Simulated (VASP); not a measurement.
# Pt (Im-3m) in VASP: elastic constants with LDA

Aim: the elastic constants of Pt with LDA.

Program: VASP 6.6.1. These are calculated values, not measurements. Logs are shortened: lines on timing, memory, paths and dates and some standing lists are left out, and cuts for length are marked.

## 1. The cell of the first run

The structure is cubic, space group Im-3m (No. 229). Conventional cell: a = 3.168 Å, b = 3.168 Å, c = 3.168 Å, α = 90.00°, β = 90.00°, γ = 90.00°. Within 3.6 Å of Pt (site symmetry m-3m) lie 14 Pt at 2.74 to 3.17 Å.

This isn't the form of Pt at room conditions, which is fcc.

## 2. Elastic constants, LDA

The input, INCAR:

```
ALGO = Normal
EDIFF = 1E-8
ENCUT = 600
GGA = CA
IBRION = 6
ISIF = 3
ISMEAR = -1
LASPH = True
LCHARG = True
LREAL = False
LWAVE = False
NBANDS = 11
NELM = 100
NFREE = 2
NSW = 1
POTIM = 0.015
PREC = Accurate
SIGMA = 0.15
```

The input, KPOINTS:

```
k-points
0
Gamma
  19 19 19
```

The input, POSCAR:

```
Pt
1.0
   -1.5842200000      1.5842200000      1.5842200000
    1.5842200000     -1.5842200000      1.5842200000
    1.5842200000      1.5842200000     -1.5842200000
Pt
1
Direct
    0.0000000000      0.0000000000      0.0000000000
```

Potentials or basis: VASP PAW LDA potentials, release 64 (Pt).

Command:

```sh
$ cat potpaw_LDA.64/Pt/POTCAR > POTCAR
$ mpirun -np 1 vasp_std > vasp.out
```

OUTCAR:

```text
EDIFF = 1E-8
   ENCUT = 600
   GGA = CA
   IBRION = 6
   ISIF = 3
   ISMEAR = -1
   LASPH = True
   LREAL = False
   NELM = 100
   NFREE = 2
   NSW = 1
   POTIM = 0.015
   PREC = Accurate

 ion  position               nearest neighbor table
   1  0.000  0.000  0.000-

  LATTYP: Found a body centered cubic cell.
 ALAT       =     3.1684400000

  Lattice vectors:

 A1 = (  -1.5842200000,   1.5842200000,   1.5842200000)
 A2 = (   1.5842200000,  -1.5842200000,   1.5842200000)
 A3 = (   1.5842200000,   1.5842200000,  -1.5842200000)

Analysis of symmetry for initial positions (statically):
=====================================================================
 Subroutine PRICEL returns:
 Original cell was already a primitive cell.

 Routine SETGRP: Setting up the symmetry group for a
 body centered cubic supercell.

 Subroutine GETGRP returns: Found 48 space group operations
 (whereof 48 operations were pure point group operations)
 out of a pool of 48 trial point group operations.

The static configuration has the point symmetry O_h .

Analysis of symmetry for dynamics (positions and initial velocities):
=====================================================================
 Subroutine PRICEL returns:
 Original cell was already a primitive cell.

 Routine SETGRP: Setting up the symmetry group for a
 body centered cubic supercell.

 Subroutine GETGRP returns: Found 48 space group operations
 (whereof 48 operations were pure point group operations)
 out of a pool of 48 trial point group operations.

The dynamic configuration has the point symmetry O_h .

 Subroutine INISYM returns: Found 48 space group operations
 (whereof 48 operations are pure point group operations),
 and found     1 'primitive' translations

----------------------------------------------------------------------------------------

                                     Primitive cell

  volume of cell :      15.9040

  direct lattice vectors                    reciprocal lattice vectors
    -1.584220000  1.584220000  1.584220000     0.000000000  0.315612731  0.315612731
     1.584220000 -1.584220000  1.584220000     0.315612731  0.000000000  0.315612731
     1.584220000  1.584220000 -1.584220000     0.315612731  0.315612731  0.000000000

  length of vectors
     2.743949530  2.743949530  2.743949530     0.446343804  0.446343804  0.446343804

  position of ions in fractional coordinates (direct lattice)
     0.000000000  0.000000000  0.000000000

  ion indices of the primitive-cell ions
   primitive index   ion index
                 1           1

----------------------------------------------------------------------------------------

 KPOINTS: k-points

Automatic generation of k-mesh.
 Grid dimensions read from file:
 generate k-points for:   19   19   19

 Generating k-lattice:

  Cartesian coordinates                     Fractional coordinates (reciprocal lattice)
     0.000000000  0.016611196  0.016611196     0.052631579  0.000000000  0.000000000
     0.016611196  0.000000000  0.016611196     0.000000000  0.052631579  0.000000000
     0.016611196  0.016611196  0.000000000     0.000000000  0.000000000  0.052631579

  Length of vectors
     0.023491779  0.023491779  0.023491779

  Shift w.r.t. Gamma in fractional coordinates (k-lattice)
     0.000000000  0.000000000  0.000000000

 Subroutine IBZKPT returns following result:
 ===========================================

[... 92 lines left out ...]
 Free energy of the ion-electron system (eV)
  ---------------------------------------------------
  ext. energy  EPLUGINS =         0.00000000
  ---------------------------------------------------
  free energy    TOTEN  =        -7.37976505 eV

  energy without entropy =       -7.29318958  energy(sigma->0) =       -7.33647732

------------------------ aborting loop because EDIFF is reached ----------------------------------------

  FORCE on cell =-STRESS in cart. coord.  units (eV):
  Direction    XX          YY          ZZ          XY          YZ          ZX
  --------------------------------------------------------------------------------------
  -------------------------------------------------------------------------------------
  Total       -1.4485518     -1.4485518     -1.4485518      0.0000000     -0.0000000      0.0000000
  in kB     -145.9278413   -145.9278413   -145.9278413      0.0000000     -0.0000000      0.0000000
  external PRESSURE =    -145.9278413 kB  Pullay stress =       0.0000000 kB
[... 86 lines left out ...]
  FREE ENERGIE OF THE ION-ELECTRON SYSTEM (eV)
  ---------------------------------------------------
  free  energy   TOTEN  =        -7.3999275657 eV

  energy  without entropy=       -7.3152026494  energy(sigma->0) =       -7.35756511

 E-fermi :  10.2316     XC(G=0): -13.4631

 val. band max:       10.2309831273   @ k =  -0.4211  -0.4211   0.1053
 cond. band min:      10.2318429797   @ k =  -0.2105   0.4737   0.1053
 fundamental gap:      0.0008598525
 Fermi energy:        10.2315954073

 k-point     1 :       0.0000    0.0000    0.0000
  band No.  band energies     occupation
      1       0.5971      2.00000
      2       6.5715      2.00000
      3       6.7015      2.00000
      4       6.7015      2.00000
      5       9.1301      1.99871
      6       9.3055      1.99584
      7      27.1779      0.00000
      8      27.1779      0.00000
      9      27.4732      0.00000
     10      37.4041      0.00000
     11      37.5512      0.00000
[... 310 lines left out ...]
  band No.  band energies     occupation
      1       3.8341      2.00000
      2       5.4552      2.00000
      3       7.4094      2.00000
      4       8.9290      1.99966
      5       9.6572      1.95746
      6      11.0301      0.00970
      7      19.8991      0.00000
      8      24.2695      0.00000
      9      26.6647      0.00000
     10      32.5258      0.00000
     11      35.3283      0.00000

 [... further k-points ...]

[... ionic steps 4 to 12 ...]

--------------------------------------- Ionic step       13  -------------------------------------------

 number of electron       9.9999999 magnetization

------------------------ aborting loop because EDIFF is reached ----------------------------------------
[... 65 lines left out ...]
--------------------------------------- Ionic step       15  -------------------------------------------

 number of electron      10.0000000 magnetization

 Free energy of the ion-electron system (eV)
  ---------------------------------------------------
  ext. energy  EPLUGINS =         0.00000000
  ---------------------------------------------------
  free energy    TOTEN  =        -7.37976518 eV

  energy without entropy =       -7.29318970  energy(sigma->0) =       -7.33647744

 E-fermi :   9.9591     XC(G=0): -13.3764

 val. band max:        9.9584317593   @ k =  -0.3684   0.3684   0.0526
 cond. band min:       9.9619844802   @ k =  -0.3684   0.4737   0.1053
 fundamental gap:      0.0035527210
 Fermi energy:         9.9590533452

 k-point     1 :       0.0000    0.0000    0.0000
  band No.  band energies     occupation
      1       0.4798      2.00000
      2       6.4657      2.00000
      3       6.4657      2.00000
      4       6.4657      2.00000
      5       8.9734      1.99720
      6       8.9734      1.99720
      7      27.0060      0.00000
      8      27.0060      0.00000
      9      27.0060      0.00000
     10      37.0191      0.00000
     11      37.0192      0.00000
[... 350 lines left out ...]
  FREE ENERGIE OF THE ION-ELECTRON SYSTEM (eV)
  ---------------------------------------------------
  free  energy   TOTEN  =        -7.3797651827 eV

  energy  without entropy=       -7.2931897010  energy(sigma->0) =       -7.33647744

 INTERNAL STRAIN TENSORS FROM STRAINED CELLS
 ============================================

 INTERNAL STRAIN TENSOR FOR ION    1 for displacements in x,y,z  (eV/Angst):
          X           Y           Z          XY          YZ          ZX
  --------------------------------------------------------------------------------
  x     0.00000    -0.00000    -0.00000    -0.00000     0.00000     0.00000
  y     0.00000    -0.00000     0.00000    -0.00000     0.00000    -0.00000
  z    -0.00000    -0.00000     0.00000     0.00000     0.00000     0.00000

 INTERNAL STRAIN TENSORS FROM DISPLACED ATOMS
 ============================================

 INTERNAL STRAIN TENSOR FOR ION    1 for displacements in x,y,z  (eV/Angst):
          X           Y           Z          XY          YZ          ZX
  --------------------------------------------------------------------------------
  x     0.00000     0.00000     0.00000     0.00000     0.00000     0.00000
  y     0.00000     0.00000     0.00000     0.00000     0.00000     0.00000
  z     0.00000     0.00000     0.00000     0.00000     0.00000     0.00000

 Eigenvectors and eigenvalues of the dynamical matrix
 ----------------------------------------------------

   1 f/i=    0.000000 THz     0.000000 2PiTHz    0.000000 cm-1     0.000000 meV
             X         Y         Z           dx          dy          dz
      0.000000  0.000000  0.000000     0.470588   -0.882353    0.000000

   2 f/i=    0.000000 THz     0.000000 2PiTHz    0.000000 cm-1     0.000000 meV
             X         Y         Z           dx          dy          dz
      0.000000  0.000000  0.000000    -0.882353   -0.470588    0.000000

   3 f/i=    0.000000 THz     0.000000 2PiTHz    0.000000 cm-1     0.000000 meV
             X         Y         Z           dx          dy          dz
      0.000000  0.000000  0.000000     0.000000    0.000000    1.000000

--------------------------------------------------------------------------------------------------------

 ELASTIC MODULI CONTR FROM IONIC RELAXATION (kBar)
 Direction    XX          YY          ZZ          XY          YZ          ZX
 --------------------------------------------------------------------------------
 XX           0.0000      0.0000      0.0000      0.0000      0.0000      0.0000
 YY           0.0000      0.0000      0.0000      0.0000      0.0000      0.0000
 ZZ           0.0000      0.0000      0.0000      0.0000      0.0000      0.0000
 XY           0.0000      0.0000      0.0000      0.0000      0.0000      0.0000
 YZ           0.0000      0.0000      0.0000      0.0000      0.0000      0.0000
 ZX           0.0000      0.0000      0.0000      0.0000      0.0000      0.0000
 --------------------------------------------------------------------------------

 TOTAL ELASTIC MODULI (kBar)
 Direction    XX          YY          ZZ          XY          YZ          ZX
 --------------------------------------------------------------------------------
 XX        1524.6118   2596.6391   2596.6391     -0.0000      0.0000     -0.0000
 YY        2596.6391   1524.6118   2596.6391     -0.0000     -0.0000      0.0000
 ZZ        2596.6391   2596.6391   1524.6118      0.0000      0.0000      0.0000
 XY          -0.0000     -0.0000      0.0000   1293.8161      0.0000      0.0000
 YZ           0.0000     -0.0000      0.0000      0.0000   1293.8161      0.0000
 ZX          -0.0000      0.0000      0.0000      0.0000      0.0000   1293.8161
 --------------------------------------------------------------------------------
```

Run time: 20 min. Hardware: 1 thread of Intel Xeon 8481C, shared host; peak memory 0.75 GiB.

Results:

* Elastic constants C11, C12, C44: 138, 245, 129 GPa
* Voigt bulk modulus: 209 GPa

Elastic tensor in Voigt notation (GPa, in the Cartesian axes of the cell as first typed):
```
138 245 245   0   0   0
245 138 245   0   0   0
245 245 138   0   0   0
  0   0   0 129   0   0
  0   0   0   0 129   0
  0   0   0   0   0 129
```

Clamped-ion elastic tensor (GPa):
```
138 245 245   0   0   0
245 138 245   0   0   0
245 245 138   0   0   0
  0   0   0 129   0   0
  0   0   0   0 129   0
  0   0   0   0   0 129
```

On the elastic constants: the cell is under a tension of 14.6 GPa (a pressure of −14.6 GPa), the mean of the first three numbers on the first "in kB" line of OUTCAR. By convention, VASP's IBRION = 6 tables give the curvature of the energy in logarithmic strain, while the moduli and stability follow from the slopes of stress against strain. In a stressed cell the two differ by the pressure in the nine constants of the upper-left block (C11, C12, …, C33). So 14.6 GPa was taken from those nine, and the others, such as C44, are unchanged. That makes C11 138 GPa in place of 152, and the Voigt bulk modulus 209 GPa in place of 224. The table in the OUTCAR excerpt is as VASP printed it.

Caveat: the cell is under stress, which shifts elastic constants; the elastic tensor has a negative eigenvalue, so either the cell is unstable as it stands or the mesh is too thin; spin-orbit coupling is left out, which moves the levels of the heavy elements.
